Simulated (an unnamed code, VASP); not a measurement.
## One calculation of AlRu, two programs

```
Al Ru
1.0
     2.98250    0.00000    0.00000
     0.00000    2.98250    0.00000
     0.00000    0.00000    2.98250
Al Ru
1 1
Direct
  0.00000 0.00000 0.00000
  0.50000 0.50000 0.50000
```

Alike in both runs: task single point; functional PBE; k mesh 6 × 6 × 6; occupations gaussian, width 0.1 eV; no spin polarisation.

|  | VASP | unnamed code |
| --- | --- | --- |
| version | VASP 6.6.1 | unnamed code |
| potentials or method | VASP PAW PBE potentials, release 64 (Al, Ru_pv) | scalar-relativistic, plane waves, PAW |
| plane-wave cutoff (eV) | 500 | 420 |
| valence electrons in the cell | 17 | 19 |

|  | VASP | unnamed code | unnamed code less VASP |
| --- | --- | --- | --- |
| gap on the k mesh at the Fermi level (eV) | none | none | - |
| pressure (GPa) | 4.5 | 4.5 | +0.01 |

A gap of «none» marks a metal or a gap that the smearing closes. With one functional, cell and mesh, what is left measures potentials, basis and numerics. VASP's potentials hold 17 valence electrons a cell and the unnamed code's 19, so a difference there can come from the potentials and not from the codes.

How long it took:

- unnamed code: 0.7 s of wall time on 1 thread of an Intel Xeon Platinum 8488C (Sapphire Rapids), started by `dft run input.yaml --threads 1 --pin off --max-ram 2048MiB --backend cpu --events-out ev --progress --plain --runs-dir out`.

Each time is that of a single run on a host shared with other jobs, which can slow it. A time includes anything else that the run computed. The unnamed code was a development build.
